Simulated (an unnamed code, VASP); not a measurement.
**Two plane-wave programs on K**

```xyz
2
Lattice="0.0000 3.6825 3.6825 3.6825 0.0000 3.6825 3.6825 3.6825 0.0000" Properties=species:S:1:pos:R:3 pbc="T T T"
K    -0.9206   -0.9206   -0.9206
K     0.9206    0.9206    0.9206
```

Change from the starting cell: volume scaled by 0.45, PAW files.

Alike in both runs: task single point; functional PBE; k mesh 8 × 8 × 8; occupations fermi-dirac, width 0.1 eV; no spin polarisation.

```csv
,VASP,unnamed code
version,VASP 6.6.1,unnamed code
potentials or method,"VASP PAW PBE potentials, release 64 (K_sv)","PAW with the unnamed code's default frozen-core files, scalar-relativistic"
plane-wave cutoff (eV),520,420
valence electrons in the cell,18,18
```

|  | VASP | unnamed code | unnamed code less VASP |
| --- | --- | --- | --- |
| pressure (GPa) | 3.5 | 3.5 | 0.00 |

Run times:

|  | VASP | unnamed code |
| --- | --- | --- |
| wall time | not given | 4.5 s |
| run on | 1 core | 1 thread |
| processor | AMD EPYC 9R45 (Zen 5) | Arm Neoverse V1 |
| launch command | `mpirun -np 1 vasp_std > vasp.out` | `dft run input.yaml --threads 1 --pin off --max-ram 2048MiB --backend cpu --events-out ev --progress --plain --runs-dir out` |

Each time is that of a single run on a shared host, so it is rough. A run may also have computed things that aren't shown. The unnamed code was a development build.
